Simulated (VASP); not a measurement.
# Li2BrCl (P1) in VASP: single point with r2SCAN

Aim: the single point of Li2BrCl with r2SCAN.

Everything below comes from runs of VASP 6.6.1. Logs are shortened: lines on timing, memory, paths and dates and some standing lists are left out, and cuts for length are marked.

## (1) The cell of the first run

The typed cell holds 16 atoms: a = 7.109 Å, b = 7.697 Å, c = 7.142 Å, α = 88.95°, β = 91.22°, γ = 91.63°.

## (2) Single point, r2SCAN

File POSCAR:

```
Li2BrCl
1.0
    7.1074731000     -0.0974073400     -0.0725670400
   -0.1134095700      7.6959588700      0.0700988900
   -0.0778607400      0.0645907400      7.1413639200
Li Br Cl
8 4 4
Direct
    0.3566560000      0.3665130000      0.0431660000
    0.1758240000      0.1173460000      0.6150840000
    0.1210380000      0.6462890000      0.5583190000
    0.3202270000      0.8805010000      0.1102100000
    0.8645400000      0.1801640000      0.9679340000
    0.6894520000      0.3875690000      0.4007090000
    0.6327060000      0.8640310000      0.4698930000
    0.7930450000      0.5870380000      0.8843420000
    0.1939250000      0.6417090000      0.9086530000
    0.2617710000      0.3768860000      0.3818150000
    0.7350070000      0.8959390000      0.0877280000
    0.7847990000      0.1274490000      0.5814090000
    0.2033790000      0.1169070000      0.9336460000
    0.2921640000      0.8727970000      0.4338550000
    0.7066880000      0.3768570000      0.0644220000
    0.7747630000      0.6094700000      0.5691080000
```

File INCAR.step1:

```
PREC = Accurate
ENCUT = 520
ISMEAR = 0
SIGMA = 0.0698
LREAL = Auto
LASPH = T
NELM = 100
NBANDS = 54
GGA = PE
ALGO = Normal
EDIFF = 1E-4
LWAVE = T
LCHARG = F
```

File INCAR.step2:

```
PREC = Accurate
ENCUT = 520
EDIFF = 1E-6
ISMEAR = 0
SIGMA = 0.0698
LREAL = Auto
LASPH = T
NELM = 100
ALGO = Normal
ISIF = 2
LWAVE = F
LCHARG = F
METAGGA = R2SCAN
LMIXTAU = T
NBANDS = 54
ISTART = 1
```

File KPOINTS:

```
Automatic mesh
0
Gamma
  3 3 3
  0 0.5 0
```

Potentials or basis: VASP PAW PBE potentials, release 64 (Li_sv, Br, Cl).

Launch:

```console
$ cat potpaw_PBE.64/Li_sv/POTCAR potpaw_PBE.64/Br/POTCAR potpaw_PBE.64/Cl/POTCAR > POTCAR
$ cp INCAR.step1 INCAR
$ mpirun -np 1 vasp_std > vasp.out
$ cp INCAR.step2 INCAR
$ mpirun -np 1 vasp_std > vasp.out
```

OUTCAR:

```text
PREC = Accurate
   ENCUT = 520
   EDIFF = 1E-6
   ISMEAR = 0
   LREAL = Auto
   LASPH = T
   NELM = 100
   ISIF = 2
   METAGGA = R2SCAN
   ISTART = 1

 ion  position               nearest neighbor table
   1  0.357  0.367  0.043-  13 2.32  15 2.49  10 2.53   9 2.60
   2  0.176  0.117  0.615-  13 2.28  14 2.48  10 2.64
   3  0.121  0.646  0.558-  14 2.28  16 2.47   9 2.54  10 2.68
   4  0.320  0.881  0.110-  14 2.32  13 2.36   9 2.49
   5  0.865  0.180  0.968-  15 2.05  13 2.49  11 2.49
   6  0.689  0.388  0.401-  16 2.17  15 2.41  12 2.47
   7  0.633  0.864  0.470-  16 2.32  12 2.41  14 2.43
   8  0.793  0.587  0.884-  15 2.13  16 2.26
   9  0.194  0.642  0.909-   4 2.49   3 2.54   1 2.60
  10  0.262  0.377  0.382-   1 2.53   2 2.64   3 2.68
  11  0.735  0.896  0.088-   5 2.49
  12  0.785  0.127  0.581-   7 2.41   6 2.47
  13  0.203  0.117  0.934-   2 2.28   1 2.32   4 2.36   5 2.49
  14  0.292  0.873  0.434-   3 2.28   4 2.32   7 2.43   2 2.48
  15  0.707  0.377  0.064-   5 2.05   8 2.13   6 2.41   1 2.49
  16  0.775  0.609  0.569-   6 2.17   8 2.26   7 2.32   3 2.47

  LATTYP: Found a triclinic cell.
 ALAT       =     7.1085109575
 B/A-ratio  =     1.4024277876
 C/A-ratio  =     1.8237886834
 COS(alpha) =     0.0005871105
 COS(beta)  =     0.5769415425
 COS(gamma) =     0.6978386150

  Lattice vectors:

 A1 = (   7.1074731000,  -0.0974073400,  -0.0725670400)
 A2 = (   7.0296123600,  -0.0328166000,   7.0687968800)
 A3 = (   7.2987434100,  -7.8579569500,  -7.2840298500)

Analysis of symmetry for initial positions (statically):
=====================================================================
 Subroutine PRICEL returns:
 Original cell was already a primitive cell.

 Routine SETGRP: Setting up the symmetry group for a
 triclinic supercell.

 Subroutine GETGRP returns: Found  1 space group operations
 (whereof  1 operations were pure point group operations)
 out of a pool of  2 trial point group operations.

The static configuration has the point symmetry C_1 .

Analysis of symmetry for dynamics (positions and initial velocities):
=====================================================================
 Subroutine PRICEL returns:
 Original cell was already a primitive cell.

 Routine SETGRP: Setting up the symmetry group for a
 triclinic supercell.

 Subroutine GETGRP returns: Found  1 space group operations
 (whereof  1 operations were pure point group operations)
 out of a pool of  2 trial point group operations.

The dynamic configuration has the point symmetry C_1 .

 Subroutine INISYM returns: Found  1 space group operations
 (whereof  1 operations are pure point group operations),
 and found     1 'primitive' translations

----------------------------------------------------------------------------------------

                                     Primitive cell

  volume of cell :     390.4707

  direct lattice vectors                    reciprocal lattice vectors
     7.107473100 -0.097407340 -0.072567040     0.140740691  0.002060183  0.001515832
    -0.113409570  7.695958870  0.070098890     0.001769490  0.129974932 -0.001156278
    -0.077860740  0.064590740  7.141363920     0.001412769 -0.001254886  0.140056026

  length of vectors
     7.108510957  7.697113648  7.142080432     0.140763931  0.129992119  0.140068773

  position of ions in fractional coordinates (direct lattice)
     0.356656000  0.366513000  0.043166000
     0.175824000  0.117346000  0.615084000
     0.121038000  0.646289000  0.558319000
     0.320227000  0.880501000  0.110210000
     0.864540000  0.180164000  0.967934000
     0.689452000  0.387569000  0.400709000
[... 8 lines left out ...]
     0.706688000  0.376857000  0.064422000
     0.774763000  0.609470000  0.569108000

  ion indices of the primitive-cell ions
   primitive index   ion index
                 1           1
                 2           2
                 3           3
                 4           4
                 5           5
                 6           6
[... 8 lines left out ...]
                15          15
                16          16

----------------------------------------------------------------------------------------

 KPOINTS: Automatic mesh

Automatic generation of k-mesh.
 Grid dimensions read from file:
 generate k-points for:    3    3    3

 Generating k-lattice:

  Cartesian coordinates                     Fractional coordinates (reciprocal lattice)
     0.046913564  0.000686728  0.000505277     0.333333333 -0.000000000  0.000000000
     0.000589830  0.043324977 -0.000385426     0.000000000  0.333333333 -0.000000000
     0.000470923 -0.000418295  0.046685342     0.000000000  0.000000000  0.333333333

  Length of vectors
     0.046921310  0.043330706  0.046689591

  Shift w.r.t. Gamma in fractional coordinates (k-lattice)
     0.000000000  0.500000000  0.000000000

 Subroutine IBZKPT returns following result:
 ===========================================

 Found     14 irreducible k-points:

 Following reciprocal coordinates:
            Coordinates               Weight
 -0.000000  0.166667  0.000000      2.000000
  0.333333  0.166667  0.000000      2.000000
 -0.333333  0.166667 -0.000000      2.000000
 -0.000000  0.500000 -0.000000      1.000000
  0.333333  0.500000 -0.000000      2.000000
 -0.000000  0.166667  0.333333      2.000000
  0.333333  0.166667  0.333333      2.000000
 -0.333333  0.166667  0.333333      2.000000
 -0.000000  0.500000  0.333333      2.000000
  0.333333  0.500000  0.333333      2.000000
 -0.333333  0.500000  0.333333      2.000000
 -0.000000 -0.166667  0.333333      2.000000
  0.333333 -0.166667  0.333333      2.000000
 -0.333333 -0.166667  0.333333      2.000000
   k-points           NKPTS =     14   k-points in BZ     NKDIM =     14   number of bands    NBANDS=     54
   number of dos      NEDOS =    301   number of ions     NIONS =     16
   total plane-waves  NPLWV = 174960
   dimension x,y,z NGX =    54 NGY =   60 NGZ =   54
   dimension x,y,z NGXF=   108 NGYF=  120 NGZF=  108
   ions per type =               8   4   4
   NGX,Y,Z   is equivalent  to a cutoff of  12.63, 12.96, 12.57 a.u.
   NGXF,Y,Z  is equivalent  to a cutoff of  25.26, 25.92, 25.14 a.u.
 SYSTEM =  unknown system
   PREC   = accura    normal or accurate (medium, high low for compatibility)
   ISTART =      1    job   : 0-new  1-cont  2-samecut
   ICHARG =      0    charge: 1-file 2-atom 10-const
   ISPIN  =      1    spin polarized calculation?
   LNONCOLLINEAR =      F non collinear calculations
   LSORBIT =      F    spin-orbit coupling
   LASPH  =      T    aspherical Exc in radial PAW
   ENCUT  =  520.0 eV  38.22 Ry    6.18 a.u.  13.22 14.31 13.28*2*pi/ulx,y,z
   NELM   =    100;   NELMIN=  2; NELMDL=  0     # of ELM steps
   EDIFF  = 0.1E-05   stopping-criterion for ELM
   LREAL  =      T    real-space projection
   EDIFFG = 0.1E-04   stopping-criterion for IOM
   NSW    =      0    number of steps for IOM
   IBRION =     -1    ionic relax: 0-MD 1-quasi-New 2-CG
   NFREE  =      0    steps in history (QN), initial steepest desc. (CG)
   ISIF   =      2    stress and relaxation
   ISYM   =      2    0-nonsym 1-usesym 2-fastsym
   POTIM  = 0.5000    time-step for ionic-motion
   TEBEG  =    0.0;   TEEND  =   0.0 temperature during run
   PSTRESS=    0.0 pullay stress
   NELECT =      80.0000    total number of electrons
   NUPDOWN=      -1.0000    fix difference up-down
   EMIN   =  10.00;   EMAX   =-10.00  energy-range for DOS
   EFERMI =   0.00;   METHOD = LEGACY
   ISMEAR =     0;   SIGMA  =   0.07  broadening in eV -4-tet -1-fermi 0-gaus
   EFERMI_NEDOS =   21; number of points for ismear=-14 and -15
   IALGO  =     38    algorithm
   IMIX   =      4    mixing-type and parameters
     AMIX     =   0.40;   BMIX     =  1.00
     AMIX_MAG =   1.60;   BMIX_MAG =  1.00
  volume/ion in A,a.u.               =      24.40       164.69
  Fermi-wavevector in a.u.,A,eV,Ry     =   0.965107  1.823787 12.672888  0.931431
  Thomas-Fermi vector in A             =   2.094795
   LORBIT       =      0    0 simple, 1 ext, 2 COOP (PROOUT), +10 PAW based schemes
   METAGGA = R2SCAN    functional components
   LHFCALC =     F    Hartree Fock is set to
   AEXX    =    0.0000 exact exchange contribution
   IVDW    =     0    specifies the selected vdW correction
   LEPSILON=     F    determine dielectric tensor
   LRPA    =     F    only Hartree local field effects (RPA)
 non-spin polarized calculation
 Gauss-broadening in eV      SIGMA  =   0.07
  energy-cutoff  :      520.00
  volume of cell :      390.47
 maximum number of plane-waves:     10534
 NGX is ok and might be reduce to    54
   NGX = 27   NGY = 29   NGZ = 27

 number of electron      80.0000028 magnetization

 Free energy of the ion-electron system (eV)
  ---------------------------------------------------
  ext. energy  EPLUGINS =         0.00000000
  ---------------------------------------------------
  free energy    TOTEN  =      -125.68900474 eV

  energy without entropy =     -125.68900474  energy(sigma->0) =     -125.68900474

 E-fermi :  -0.9194     XC(G=0):  -7.6585

 val. band max:       -1.3017456255   @ k =  -0.0000   0.5000  -0.0000
 cond. band min:       4.0218551837   @ k =  -0.0000   0.1667   0.0000
 fundamental gap:      5.3236008092
 Fermi energy:        -0.9194083116

 k-point     1 :      -0.0000    0.1667    0.0000
  band No.  band energies     occupation
      1     -46.9291      2.00000
      2     -46.8981      2.00000
      3     -46.8806      2.00000
      4     -46.8406      2.00000
      5     -46.8073      2.00000
      6     -46.7571      2.00000
[... 44 lines left out ...]
     51       7.4145      0.00000
     52       7.6241      0.00000

 k-point     2 :       0.3333    0.1667    0.0000
  band No.  band energies     occupation
      1     -46.9291      2.00000
      2     -46.8981      2.00000
      3     -46.8806      2.00000
      4     -46.8406      2.00000
      5     -46.8073      2.00000
      6     -46.7571      2.00000
[... 44 lines left out ...]
     51       7.3581      0.00000
     52       7.4843      0.00000
[... 603 lines left out ...]
     51       7.4339      0.00000
     52       7.5662      0.00000

 k-point    14 :      -0.3333   -0.1667    0.3333
  band No.  band energies     occupation
      1     -46.9291      2.00000
      2     -46.8981      2.00000
      3     -46.8806      2.00000
      4     -46.8406      2.00000
      5     -46.8073      2.00000
      6     -46.7571      2.00000
[... 44 lines left out ...]
     51       7.3766      0.00000
     52       7.7129      0.00000
 [bands above 52 left out]

------------------------ aborting loop because EDIFF is reached ----------------------------------------

  FORCE on cell =-STRESS in cart. coord.  units (eV):
  Direction    XX          YY          ZZ          XY          YZ          ZX
  --------------------------------------------------------------------------------------
  -------------------------------------------------------------------------------------
  Total       -4.5378328      4.0495152     -0.4876212      0.2297562     -0.1692496     -0.0521333
  in kB      -18.6196122     16.6159500     -2.0008049      0.9427344     -0.6944639     -0.2139129
  external PRESSURE =      -1.3348224 kB  Pullay stress =       0.0000000 kB

 VOLUME and BASIS-vectors are now :
 -----------------------------------------------------------------------------
  energy-cutoff  :      520.00
  volume of cell :      390.47
      direct lattice vectors                 reciprocal lattice vectors
     7.107473100 -0.097407340 -0.072567040     0.140740691  0.002060183  0.001515832
    -0.113409570  7.695958870  0.070098890     0.001769490  0.129974932 -0.001156278
    -0.077860740  0.064590740  7.141363920     0.001412769 -0.001254886  0.140056026

 POSITION                                       TOTAL-FORCE (eV/Angst)
 -----------------------------------------------------------------------------------
      2.49000      2.78872      0.30807        -0.111581      0.116006      0.066344
      1.18847      0.92569      4.38801        -0.090631     -0.022705     -0.529482
      0.74351      4.99809      4.02368         0.063000     -0.292090     -0.028744
      2.16757      6.75223      0.82553         0.153497      0.046844     -0.163664
      6.04890      1.36484      6.86226         0.737206     -1.413451     -0.592888
      4.82511      2.94144      2.83875        -0.312611     -0.435870     -0.248496
[... 8 lines left out ...]
      4.97501      2.83560      0.43520        -1.062147      0.560818      0.867038
      5.39318      4.65175      4.05071         0.246350      0.486463      0.094083
 -----------------------------------------------------------------------------------
    total drift:                               -0.025182     -0.006161     -0.070603

  FREE ENERGIE OF THE ION-ELECTRON SYSTEM (eV)
  ---------------------------------------------------
  free  energy   TOTEN  =      -125.6890047379 eV

  energy  without entropy=     -125.6890047379  energy(sigma->0) =     -125.68900474
```

Run time: 46 min. Hardware: 1 thread of AMD EPYC 7R43 (Zen 3), shared host; peak memory 0.5 GiB.

Results:

```yaml
Free_energy: -125.6890 eV
Largest_force: 1.701 eV/Å
Band_gap_on_the_k_mesh: 5.32 eV, indirect (the least direct gap lies 4.5 meV higher)
```

Forces on the atoms (eV/Å):
```
Li  -0.112  0.116  0.066
Li  -0.091 -0.023 -0.529
Li   0.063 -0.292 -0.029
Li   0.153  0.047 -0.164
Li   0.737 -1.413 -0.593
Li  -0.313 -0.436 -0.248
Li  -0.084  0.041 -0.376
Li   0.398  1.012  0.078
Br  -0.051 -0.399 -0.073
Br   0.161  0.028  0.356
Br  -0.450 -0.419  0.122
Br   0.303  0.162  0.312
Cl  -0.032  0.261  0.028
Cl   0.132  0.268  0.089
Cl  -1.062  0.561  0.867
Cl   0.246  0.486  0.094
```

Levels at points of the mesh, in eV from the valence-band top:
| k point | band 38 | band 39 | band 40 | band 41 | band 42 | band 43 |
| --- | --- | --- | --- | --- | --- | --- |
| (0.00, 0.50, 0.00) | -0.37 | -0.19 | 0.00 | 5.94 | 6.14 | 6.98 |

Caveat: the cutoff is under 1.25 times the usual one of these potentials, so pressure, stress and relaxed cells hold a basis-set (Pulay) error; the PAW data sets were made with another functional, which shifts forces and pressure a little. r2SCAN opens gaps a little over a GGA but as a rule still falls short of measured ones.
